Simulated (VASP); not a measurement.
# Si16HC16 (a cell with a defect) in VASP: single point with PBE

Aim: the single point of Si16HC16 (a cell with a defect) with PBE.

Everything below comes from runs of VASP 6.6.1. Logs are shortened: lines on timing, memory, paths and dates and some standing lists are left out, and cuts for length are marked.

**1. The cell of the first run**

The cell holds a defect, 33 atoms: a = 7.586 Å, b = 7.586 Å, c = 7.586 Å, α = 109.47°, β = 109.47°, γ = 109.47°.

**2. Single point, PBE**

INCAR

```
SYSTEM = Si16HC16
  PREC = Accurate
  ENCUT = 520
  EDIFF = 1E-6
  ISMEAR = -1
  SIGMA = 0.01
  LREAL = Auto
  LASPH = .True.
  NELM = 120
  ALGO = Normal
  ISIF = 2
  LWAVE = .False.
  LCHARG = .False.
  GGA = PE
  NELECT = 130.0
  NBANDS = 86
  GGA_COMPAT = .False.
```

KPOINTS

```
Automatic mesh
0
Gamma
  1 1 1
  0.25 0.25 0.25
```

POSCAR

```
Si16HC16
1.0
   -4.3797050000      4.3797050000     -4.3797050000
    4.3797050000      4.3797050000      4.3797050000
    4.3797050000     -4.3797050000     -4.3797050000
Si C H
16 16 1
Direct
   -0.0001920221      0.0018685048      0.7487950672
   -0.0001922504      0.2505419886      0.4955769852
   -0.0001944195      0.4971796046      0.2403653899
   -0.0001929354      0.7512013937      0.0018335710
    0.2507779634      0.0018465856      0.5016504536
    0.2528357504      0.2549000446      0.2548578043
    0.2383513273      0.4971815453      0.0018275203
    0.2486538477      0.7508712345      0.7508460045
    0.4996360485      0.0018578877      0.2528107487
    0.4935496797      0.2505327414      0.0018294611
    0.4999812773      0.5020293604      0.7529803948
    0.5060606822      0.7567898979      0.5080821654
    0.7467772373      0.0018710164      0.0018296894
    0.7612815247      0.2586509822      0.7633031220
    0.7509614232      0.5020242231      0.5020010480
    0.7488395908      0.7508785409      0.2506819523
   -0.0001929354      0.0053033252      0.0018293470
   -0.0001892822      0.2428268571      0.7364023376
   -0.0001922504      0.5025486876      0.4998106037
   -0.0001927070      0.7520327282      0.2509763785
    0.2478001372      0.0004893024      0.7507118630
    0.2509226078      0.2516098687      0.5009410451
    0.2652234568      0.5082492999      0.2672514473
    0.2489572928      0.7520350115      0.0018302603
    0.5018226113      0.0045602386      0.5038466061
    0.4989171645      0.2516098687      0.2529432918
    0.4977918604      0.5025458336      0.0018316302
    0.5006957090      0.7524971431      0.7538299954
    0.7486931197      0.0004939830      0.2498274427
    0.7343800553      0.2428267429      0.0018383658
    0.7506590056      0.5028870666      0.7526817445
    0.7518129646      0.7524960014      0.5027182196
   -0.0001956753      0.3764449889      0.0018304886
```

Potentials or basis: VASP PAW PBE potentials, release 64 (Si, C, H).

Started as:

```
cat potpaw_PBE.64/Si/POTCAR potpaw_PBE.64/C/POTCAR potpaw_PBE.64/H/POTCAR > POTCAR
mpirun -np 1 vasp_std > vasp.out
```

OUTCAR:

```text
SYSTEM = Si16HC16
   PREC = Accurate
   ENCUT = 520
   EDIFF = 1E-6
   ISMEAR = -1
   LREAL = Auto
   LASPH = .True.
   NELM = 120
   ISIF = 2
   GGA = PE
   NELECT = 130.0

 ion  position               nearest neighbor table
   1  1.000  0.002  0.749-  18 1.86  21 1.88  32 1.88  17 1.91  10 3.06  12 3.06  14 3.07   7 3.07
                            16 3.09   5 3.09   8 3.10  15 3.10   2 3.11   4 3.12   6 3.13  13 3.13
   2  1.000  0.251  0.496-  18 1.85  29 1.89  22 1.89  19 1.90   6 3.06  13 3.06  16 3.10   5 3.10
                             9 3.10  11 3.10  15 3.10   8 3.10   3 3.11   1 3.11   7 3.14  14 3.14
   3  1.000  0.497  0.240-  33 1.73  20 1.91  23 1.92  30 1.92  19 1.95  14 2.95   7 2.95   4 3.05
                            13 3.07   6 3.07   2 3.11  16 3.13   5 3.13  12 3.14  10 3.14
   4  1.000  0.751  0.002-  20 1.89  31 1.89  24 1.89  17 1.93  14 3.05   3 3.05   7 3.05  16 3.10
                             5 3.10  11 3.10   9 3.10  15 3.10   8 3.10   6 3.12  13 3.12   1 3.12
   5  0.251  0.002  0.502-  25 1.89  22 1.90  20 1.90  21 1.90   9 3.08   1 3.09   2 3.10   4 3.10
                             6 3.10   8 3.10  11 3.10  10 3.10  12 3.10  16 3.11   3 3.13
   6  0.253  0.255  0.255-  23 1.86  26 1.88  22 1.88  17 1.91  10 3.06   2 3.06   3 3.07   7 3.07
                            11 3.09  15 3.09   9 3.10   5 3.10  12 3.11   4 3.12  13 3.13   1 3.13
   7  0.238  0.497  0.002-  33 1.73  24 1.91  18 1.92  23 1.92  27 1.95  14 2.95   3 2.95   4 3.05
                             6 3.07   1 3.07  10 3.11   8 3.13   9 3.13   2 3.14  12 3.14
   8  0.249  0.751  0.751-  19 1.89  21 1.90  24 1.90  28 1.90  15 3.08  13 3.09  10 3.10   4 3.10
                             1 3.10  11 3.10   5 3.10  12 3.10   2 3.10   9 3.11   7 3.13
   9  0.500  0.002  0.253-  25 1.89  26 1.90  24 1.90  29 1.90   5 3.08  13 3.09  10 3.10   4 3.10
[... 16 lines left out ...]
  18  1.000  0.243  0.736-   2 1.85   1 1.86  14 1.92   7 1.92
  19  1.000  0.503  0.500-   8 1.89  15 1.89   2 1.90   3 1.95
  20  1.000  0.752  0.251-   4 1.89  16 1.90   5 1.90   3 1.91
  21  0.248  0.000  0.751-   1 1.88  10 1.89   8 1.90   5 1.90
  22  0.251  0.252  0.501-   6 1.88   2 1.89   5 1.90  11 1.90
[... 8 lines left out ...]
  31  0.751  0.503  0.753-   4 1.89  11 1.90  15 1.90  14 1.91
  32  0.752  0.752  0.503-   1 1.88  12 1.89  15 1.90  16 1.90
  33  1.000  0.376  0.002-  14 1.73   3 1.73   7 1.73

  LATTYP: Found a body centered cubic cell.
 ALAT       =     8.7594100000

  Lattice vectors:

 A1 = (  -4.3797050000,   4.3797050000,  -4.3797050000)
 A2 = (   4.3797050000,   4.3797050000,   4.3797050000)
 A3 = (   4.3797050000,  -4.3797050000,  -4.3797050000)

Analysis of symmetry for initial positions (statically):
=====================================================================
 Subroutine PRICEL returns:
 Original cell was already a primitive cell.

 Routine SETGRP: Setting up the symmetry group for a
 body centered cubic supercell.

 Subroutine GETGRP returns: Found  1 space group operations
 (whereof  1 operations were pure point group operations)
 out of a pool of 48 trial point group operations.

The static configuration has the point symmetry C_1 .

Analysis of symmetry for dynamics (positions and initial velocities):
=====================================================================
 Subroutine PRICEL returns:
 Original cell was already a primitive cell.

 Routine SETGRP: Setting up the symmetry group for a
 body centered cubic supercell.

 Subroutine GETGRP returns: Found  1 space group operations
 (whereof  1 operations were pure point group operations)
 out of a pool of 48 trial point group operations.

The dynamic configuration has the point symmetry C_1 .

 Subroutine INISYM returns: Found  1 space group operations
 (whereof  1 operations are pure point group operations),
 and found     1 'primitive' translations

----------------------------------------------------------------------------------------

                                     Primitive cell

  volume of cell :     336.0428

  direct lattice vectors                    reciprocal lattice vectors
    -4.379705000  4.379705000 -4.379705000     0.000000000  0.114162940 -0.114162940
     4.379705000  4.379705000  4.379705000     0.114162940  0.114162940  0.000000000
     4.379705000 -4.379705000 -4.379705000     0.114162940  0.000000000 -0.114162940

  length of vectors
     7.585871582  7.585871582  7.585871582     0.161450778  0.161450778  0.161450778

  position of ions in fractional coordinates (direct lattice)
     0.999807978  0.001868505  0.748795067
     0.999807750  0.250541989  0.495576985
     0.999805581  0.497179605  0.240365390
     0.999807065  0.751201394  0.001833571
     0.250777963  0.001846586  0.501650454
     0.252835750  0.254900045  0.254857804
[... 25 lines left out ...]
     0.751812965  0.752496001  0.502718220
     0.999804325  0.376444989  0.001830489

  ion indices of the primitive-cell ions
   primitive index   ion index
                 1           1
                 2           2
                 3           3
                 4           4
                 5           5
                 6           6
[... 25 lines left out ...]
                32          32
                33          33

----------------------------------------------------------------------------------------

 KPOINTS: Automatic mesh

Automatic generation of k-mesh.
 Grid dimensions read from file:
 generate k-points for:    1    1    1

 Generating k-lattice:

  Cartesian coordinates                     Fractional coordinates (reciprocal lattice)
     0.000000000  0.114162940 -0.114162940     1.000000000  0.000000000  0.000000000
     0.114162940  0.114162940  0.000000000     0.000000000  1.000000000  0.000000000
     0.114162940  0.000000000 -0.114162940     0.000000000  0.000000000  1.000000000

  Length of vectors
     0.161450778  0.161450778  0.161450778

  Shift w.r.t. Gamma in fractional coordinates (k-lattice)
     0.250000000  0.250000000  0.250000000

 Subroutine IBZKPT returns following result:
 ===========================================

 Found      1 irreducible k-points:

 Following reciprocal coordinates:
            Coordinates               Weight
  0.250000  0.250000  0.250000      2.000000
   k-points           NKPTS =      1   k-points in BZ     NKDIM =      1   number of bands    NBANDS=     86
   number of dos      NEDOS =    301   number of ions     NIONS =     33
   total plane-waves  NPLWV = 175616
   dimension x,y,z NGX =    56 NGY =   56 NGZ =   56
   dimension x,y,z NGXF=   112 NGYF=  112 NGZF=  112
   ions per type =              16  16   1
   NGX,Y,Z   is equivalent  to a cutoff of  12.27, 12.27, 12.27 a.u.
   NGXF,Y,Z  is equivalent  to a cutoff of  24.55, 24.55, 24.55 a.u.
 SYSTEM =  Si16HC16
   PREC   = accura    normal or accurate (medium, high low for compatibility)
   ISTART =      0    job   : 0-new  1-cont  2-samecut
   ICHARG =      2    charge: 1-file 2-atom 10-const
   ISPIN  =      1    spin polarized calculation?
   LNONCOLLINEAR =      F non collinear calculations
   LSORBIT =      F    spin-orbit coupling
   LASPH  =      T    aspherical Exc in radial PAW
   ENCUT  =  520.0 eV  38.22 Ry    6.18 a.u.  14.10 14.10 14.10*2*pi/ulx,y,z
   NELM   =    120;   NELMIN=  2; NELMDL= -5     # of ELM steps
   EDIFF  = 0.1E-05   stopping-criterion for ELM
   LREAL  =      T    real-space projection
   EDIFFG = 0.1E-04   stopping-criterion for IOM
   NSW    =      0    number of steps for IOM
   IBRION =     -1    ionic relax: 0-MD 1-quasi-New 2-CG
   NFREE  =      0    steps in history (QN), initial steepest desc. (CG)
   ISIF   =      2    stress and relaxation
   ISYM   =      2    0-nonsym 1-usesym 2-fastsym
   POTIM  = 0.5000    time-step for ionic-motion
   TEBEG  =    0.0;   TEEND  =   0.0 temperature during run
   PSTRESS=    0.0 pullay stress
   NELECT =     130.0000    total number of electrons
   NUPDOWN=      -1.0000    fix difference up-down
   EMIN   =  10.00;   EMAX   =-10.00  energy-range for DOS
   EFERMI =   0.00;   METHOD = LEGACY
   ISMEAR =    -1;   SIGMA  =   0.01  broadening in eV -4-tet -1-fermi 0-gaus
   EFERMI_NEDOS =   21; number of points for ismear=-14 and -15
   IALGO  =     38    algorithm
   IMIX   =      4    mixing-type and parameters
     AMIX     =   0.40;   BMIX     =  1.00
     AMIX_MAG =   1.60;   BMIX_MAG =  1.00
  volume/ion in A,a.u.               =      10.18        68.72
  Fermi-wavevector in a.u.,A,eV,Ry     =   1.192864  2.254187 19.360078  1.422926
  Thomas-Fermi vector in A             =   2.328892
   LORBIT       =      0    0 simple, 1 ext, 2 COOP (PROOUT), +10 PAW based schemes
   GGA     = PE    functional components
   LHFCALC =     F    Hartree Fock is set to
   AEXX    =    0.0000 exact exchange contribution
   IVDW    =     0    specifies the selected vdW correction
   LEPSILON=     F    determine dielectric tensor
   LRPA    =     F    only Hartree local field effects (RPA)
 non-spin polarized calculation
  energy-cutoff  :      520.00
  volume of cell :      336.04
 maximum number of plane-waves:      9024
 NGX is ok and might be reduce to    56

 number of electron     129.9999997 magnetization

 Free energy of the ion-electron system (eV)
  ---------------------------------------------------
  ext. energy  EPLUGINS =         0.00000000
  ---------------------------------------------------
  free energy    TOTEN  =      -229.73170644 eV

  energy without entropy =     -229.73170644  energy(sigma->0) =     -229.73170644

 E-fermi :   9.3354     XC(G=0): -11.3510

 val. band max:        9.0843225464   @ k =   0.2500   0.2500   0.2500
 cond. band min:      11.4885129239   @ k =   0.2500   0.2500   0.2500
 fundamental gap:      2.4041903774
 Fermi energy:         9.3353667994

 k-point     1 :       0.2500    0.2500    0.2500
  band No.  band energies     occupation
      1      -6.3419      2.00000
      2      -6.1720      2.00000
      3      -6.1478      2.00000
      4      -6.1476      2.00000
      5      -3.6957      2.00000
      6      -3.5040      2.00000
[... 69 lines left out ...]
     76      11.7803      0.00000
     77      13.2246      0.00000
 [bands above 77 left out]

------------------------ aborting loop because EDIFF is reached ----------------------------------------

  FORCE on cell =-STRESS in cart. coord.  units (eV):
  Direction    XX          YY          ZZ          XY          YZ          ZX
  --------------------------------------------------------------------------------------
  -------------------------------------------------------------------------------------
  Total       16.8439190     16.8239075     16.8232531     -3.4018642     -3.3959878     -3.4063540
  in kB       80.3080642     80.2126538     80.2095338    -16.2193328    -16.1913155    -16.2407390
  external PRESSURE =      80.2434173 kB  Pullay stress =       0.0000000 kB

 VOLUME and BASIS-vectors are now :
 -----------------------------------------------------------------------------
  energy-cutoff  :      520.00
  volume of cell :      336.04
      direct lattice vectors                 reciprocal lattice vectors
    -4.379705000  4.379705000 -4.379705000     0.000000000  0.114162940 -0.114162940
     4.379705000  4.379705000  4.379705000     0.114162940  0.114162940  0.000000000
     4.379705000 -4.379705000 -4.379705000     0.114162940  0.000000000 -0.114162940

 POSITION                                       TOTAL-FORCE (eV/Angst)
 -----------------------------------------------------------------------------------
     -1.09118      1.10755     -7.65018        -0.120876     -0.008955     -0.009522
     -1.11108      3.30568     -5.45204        -0.061842     -0.054975     -0.055450
     -1.14862      5.50362     -3.25408        -0.176120      0.037700      0.038255
     -1.08079      7.66087     -1.09685         0.010743      0.013191      0.013922
      1.10683     -1.09066     -3.28733        -0.054072     -0.030414     -0.050914
      1.12524      1.10753     -1.10716        -0.005311     -0.004220     -0.124502
[... 25 lines left out ...]
      2.20475      4.38667     -2.19877        -0.055914     -0.045554     -0.047149
     -2.72211      6.01955     -2.73815         1.410388      1.408344      1.408731
 -----------------------------------------------------------------------------------
    total drift:                               -0.083964      0.003008     -0.004378

  FREE ENERGIE OF THE ION-ELECTRON SYSTEM (eV)
  ---------------------------------------------------
  free  energy   TOTEN  =      -229.7317064425 eV

  energy  without entropy=     -229.7317064425  energy(sigma->0) =     -229.73170644
```

It took 2.3 min on 1 thread of Intel Xeon (Emerald Rapids), shared host; peak memory 0.39 GiB.

What came out:

```
Free energy   : -229.7317 eV
Largest force : 2.441 eV/Å
```

Forces in eV/Å, atoms in the order of the input:
```
Si  -0.121 -0.009 -0.010
Si  -0.062 -0.055 -0.055
Si  -0.176  0.038  0.038
Si   0.011  0.013  0.014
Si  -0.054 -0.030 -0.051
Si  -0.005 -0.004 -0.125
Si   0.039 -0.181  0.038
Si  -0.051 -0.054 -0.033
Si  -0.035 -0.054 -0.050
Si  -0.051 -0.063 -0.052
Si  -0.035 -0.050 -0.054
Si  -0.051 -0.053 -0.063
Si  -0.005 -0.124 -0.004
Si   0.038  0.037 -0.180
Si  -0.050 -0.032 -0.055
Si  -0.055 -0.051 -0.031
C    0.024  0.024  0.024
C   -0.286 -0.002  0.000
C   -0.053 -0.036 -0.039
C   -0.037 -0.010 -0.012
C   -0.059 -0.045 -0.046
C   -0.036 -0.033 -0.054
C   -0.001 -0.004 -0.291
C   -0.018 -0.040 -0.014
C   -0.037 -0.037 -0.051
C   -0.048 -0.044 -0.053
C   -0.038 -0.049 -0.036
C   -0.048 -0.051 -0.046
C   -0.037 -0.057 -0.032
C   -0.001 -0.292 -0.001
C   -0.017 -0.015 -0.038
C   -0.056 -0.046 -0.047
H    1.410  1.408  1.409
```

Levels at points of the mesh, in eV from the Fermi level:
| k point | band 61 | band 62 | band 63 | band 64 | band 65 | band 66 | band 67 | band 68 | band 69 | band 70 |
| --- | --- | --- | --- | --- | --- | --- | --- | --- | --- | --- |
| (0.25, 0.25, 0.25) | -1.96 | -1.90 | -1.82 | -1.82 | -0.25 | 2.15 | 2.22 | 2.22 | 2.30 | 2.30 |

Caveat: the k points lie up to 1.01 Å⁻¹ apart, too coarse for converged energies, forces and pressures; the cell carries a net charge on a neutralising background, which shifts energy and pressure; the cell is charged against a uniform background, so pressure and absolute levels hang on convention.
